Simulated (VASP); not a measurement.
Write the native input for VASP 6.6.1 that does the following.

```yaml
Task: single point
Functional: PBE
Potentials_or_basis: VASP PAW PBE potentials, release 64 (Si, C)
Cutoff: 520 eV
k_mesh: 12 × 12 × 2
Occupations: gaussian, width 0.03 eV
Spin: no spin polarisation
Dipole_correction: no
Further_INCAR_settings: ALGO = Normal; EDIFF = 1e-06; NBANDS = 36
```

The structure of SiC lies in POSCAR:

```
SiC
1.0
    3.0968546179      0.0000000000      0.0000000000
   -1.5484273090      2.6819547710      0.0000000000
    0.0000000000      0.0000000000     15.1714251637
Si C
6 6
Direct
    0.0000000000      0.0000000000      0.0000000607
    0.3333333333      0.6666666667      0.1666667273
    0.6666666667      0.3333333333      0.3333333940
    0.0000000000      0.0000000000      0.5000000607
    0.3333333333      0.6666666667      0.6666667274
    0.6666666667      0.3333333333      0.8333333940
    0.0000000000      0.0000000000      0.1250000744
    0.3333333333      0.6666666667      0.2916667411
    0.6666666667      0.3333333333      0.4583334078
    0.0000000000      0.0000000000      0.6250000744
    0.3333333333      0.6666666667      0.7916667411
    0.6666666667      0.3333333333      0.9583334078
```

These files were run (other wordings do the same):

INCAR

```
SYSTEM = SiC
PREC = Accurate
ENCUT = 520
EDIFF = 1E-6
ISMEAR = 0
SIGMA = 0.03
LREAL = .FALSE.
LASPH = .TRUE.
NELM = 120
ALGO = Normal
ISIF = 2
LWAVE = .FALSE.
LCHARG = .FALSE.
GGA = PE
NBANDS = 36
GGA_COMPAT = .FALSE.
```

KPOINTS

```
Automatic mesh
0
G
  12 12 2
  0 0 0
```

Potentials or basis: VASP PAW PBE potentials, release 64 (Si, C).

Command:

```sh
$ cat potpaw_PBE.64/Si/POTCAR potpaw_PBE.64/C/POTCAR > POTCAR
$ mpirun -np 1 vasp_std > vasp.out
```

It gave:

The pressure is 0.0 GPa and the band gap on the k mesh is 1.37 eV.

Run time: 3.6 min on 1 thread of Intel Xeon 8481C, on a shared host, peak memory 0.31 GiB.
